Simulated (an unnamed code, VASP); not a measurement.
## Two plane-wave programs on SnO

The input INCAR:

```
PREC = Accurate
ENCUT = 520
EDIFF = 1E-6
ISMEAR = 0
SIGMA = 0.02
LREAL = False
LASPH = True
NELM = 80
ALGO = Normal
ISIF = 2
LWAVE = False
LCHARG = False
LDIPOL = True
IDIPOL = 3
DIPOL = 0.5 0.5 0.500
GGA = PE
IVDW = 12
NBANDS = 28
```

File KPOINTS:

```
regular mesh
0
Gamma
  6 6 1
```

File POSCAR:

```
SnO
1.0
    3.8210000000      0.0000053817      0.0000000000
   -0.0000052278      3.8210000000      0.0000000000
    0.0000000000      0.0000000000     30.6344295364
Sn O
2 2
Direct
    0.9998502647      0.9998502647      0.4614166344
    0.4998491665      0.4998491665      0.5385847109
    0.9998512697      0.4998508130      0.5000006564
    0.4998508130      0.9998512697      0.5000006564
```

Input for the unnamed code:

```yaml
crystal:
  lattice:
    - [3.821, 5.3817e-06, 0.0]
    - [-5.2278e-06, 3.821, 0.0]
    - [0.0, 0.0, 30.6344295364]
  atoms:
    - { symbol: Sn, position: [0.9998502647, 0.9998502647, 0.4614166344] }
    - { symbol: O, position: [0.9998512697, 0.499850813, 0.5000006564] }
    - { symbol: O, position: [0.499850813, 0.9998512697, 0.5000006564] }
    - { symbol: Sn, position: [0.4998491665, 0.4998491665, 0.5385847109] }
  periodic: [true, true, false]
basis:
  ecutwfc: 420
kpoints:
  mp_grid: { grid: [6, 6, 1] }
hamiltonian:
  xc: pbe
  dispersion: d3bj
scf:
  occupations: { method: gaussian, width: 0.02 }
output:
  forces: true
  stress: true
  eigenvalues: true
```

Alike in both runs: task single point; functional PBE; dispersion D3(BJ); k mesh 6 × 6 × 1; occupations gaussian, width 0.02 eV; no spin polarisation.

```csv
,VASP,unnamed code
version,VASP 6.6.1,unnamed code
potentials or method,"VASP PAW PBE potentials, release 64 (Sn_d, O)","scalar-relativistic, plane waves, PAW"
plane-wave cutoff (eV),520,420
valence electrons in the cell,40,40
```

```csv
,VASP,unnamed code,unnamed code less VASP
gap on the k mesh at the Fermi level (eV),3.09,3.11,+0.020
least direct gap on the mesh (eV),3.14,3.17,+0.032
rms of the force components (eV/Å),0.034,0.001,-0.0335
```

The unnamed code's warnings: structure snapped to symmetry.

How long it took:

- unnamed code: 9.6 s of wall time on 1 thread of an AMD EPYC 7R43 (Zen 3), started by `dft run input.yaml --threads 1 --pin off --max-ram 3072MiB --backend cpu --events-out ev --progress --plain --runs-dir out`.

Each run was timed once on a shared host, so it is rough. A run may also have computed things that aren't shown. The unnamed code was a development build. These times show the scale of the cost.
